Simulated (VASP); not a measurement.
Wanted: the native input for a VASP 6.6.1 run.

```yaml
Task: single point
Functional: revPBE
Potentials_or_basis: VASP PAW PBE potentials, release 64 (Ta_pv, C)
Cutoff: 600 eV
k_mesh: 10 × 10 × 10
Occupations: fermi-dirac, width 0.05 eV
Spin: no spin polarisation
Dipole_correction: no
Further_INCAR_settings: ALGO = Normal; EDIFF = 1e-06; NBANDS = 14
```

The structure of TaC lies in POSCAR:

```
TaC
1.0
    0.0000000000      2.1776199197      2.1776199197
    2.1776199197      0.0000000000      2.1776199197
    2.1776199197      2.1776199197      0.0000000000
Ta C
1 1
Direct
    0.0000000000      0.0000000000      0.0000000000
    0.5000000000      0.5000000000      0.5000000000
```

These files were run (other wordings do the same):

INCAR

```
  PREC = Accurate
  ENCUT = 600
  EDIFF = 1E-6
  ISMEAR = -1
  SIGMA = 0.05
  LREAL = F
  LASPH = T
  NELM = 120
  ALGO = Normal
  ISIF = 2
  LWAVE = F
  LCHARG = T
  GGA = RE
  LELF = T
  LVHAR = T
  NBANDS = 14
  GGA_COMPAT = F
```

KPOINTS

```
regular mesh
0
Gamma
  10 10 10
```

Potentials or basis: VASP PAW PBE potentials, release 64 (Ta_pv, C).

Run with:

```console
$ cat potpaw_PBE.64/Ta_pv/POTCAR potpaw_PBE.64/C/POTCAR > POTCAR
$ mpirun -np 1 vasp_std > vasp.out
```

It gave:

* Pressure: 35.6 GPa
* Band gap on the k mesh: zero (an odd number of electrons rules out a gap without spin polarisation)

Caveat: the cell stands under pressure; the PAW data sets were made with another functional, which shifts forces and pressure a little; spin-orbit coupling is left out, which moves the levels of the heavy elements.

It took 12 s on 1 thread of Intel(R) Xeon(R) Platinum 8488C (Sapphire Rapids), on a shared host, peak memory 0.17 GiB.
